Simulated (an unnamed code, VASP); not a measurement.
## KHF2: VASP beside the unnamed code

```
K H F
1.0
    -2.74954    2.74954    3.29655
     2.74954   -2.74954    3.29655
     2.74954    2.74954   -3.29655
K H F
2 2 4
Direct
  0.25000 0.25000 0.00000
  0.75000 0.75000 0.00000
  0.50000 0.00000 0.50000
  0.00000 0.50000 0.50000
  0.64589 0.14589 0.79179
  0.14589 0.35411 0.50000
  0.35411 0.85411 0.20821
  0.85411 0.64589 0.50000
```

Alike in both runs: functional r2SCAN; k mesh 8 × 8 × 8; occupations fermi-dirac, width 0.02 eV; no spin polarisation.

The unnamed code relaxed the structure, and its values are those at the end. VASP's run is a single point on that final structure, the one shown.

|  | VASP | unnamed code |
| --- | --- | --- |
| version | VASP 6.6.1 | unnamed code |
| potentials or method | VASP PAW PBE potentials, release 64 (K_sv, H, F) | PAW plane waves |
| plane-wave cutoff (eV) | 520 | 500 |
| valence electrons in the cell | 48 | 48 |

```csv
,VASP,unnamed code,unnamed code less VASP
gap on the k mesh at the Fermi level (eV),8.26,8.28,+0.018
pressure (GPa),2.4,2.4,+0.01
rms of the force components (eV/Å),0.036,0.003,-0.0325
```

VASP's potentials were made for PBE, not for r2SCAN. With one functional, cell and mesh, what is left measures potentials, basis and numerics. The unnamed code's warnings: stress scf threshold loose.

Time and hardware:

|  | VASP | unnamed code |
| --- | --- | --- |
| wall time | not given | 63 s |
| run on | 1 core | 2 threads |
| processor | virtual AMD Turin | Arm Neoverse V1 |
| launch command | `mpirun -np 1 vasp_std > vasp.out` | `dft run input.yaml --threads 2 --pin off --max-ram 5632MiB --backend cpu --events-out ev --progress --plain --runs-dir out` |

Each time is that of a single run on a host shared with other jobs, which can slow it. The unnamed code's time covers its whole relaxation, of 4 steps. The unnamed code was a development build.
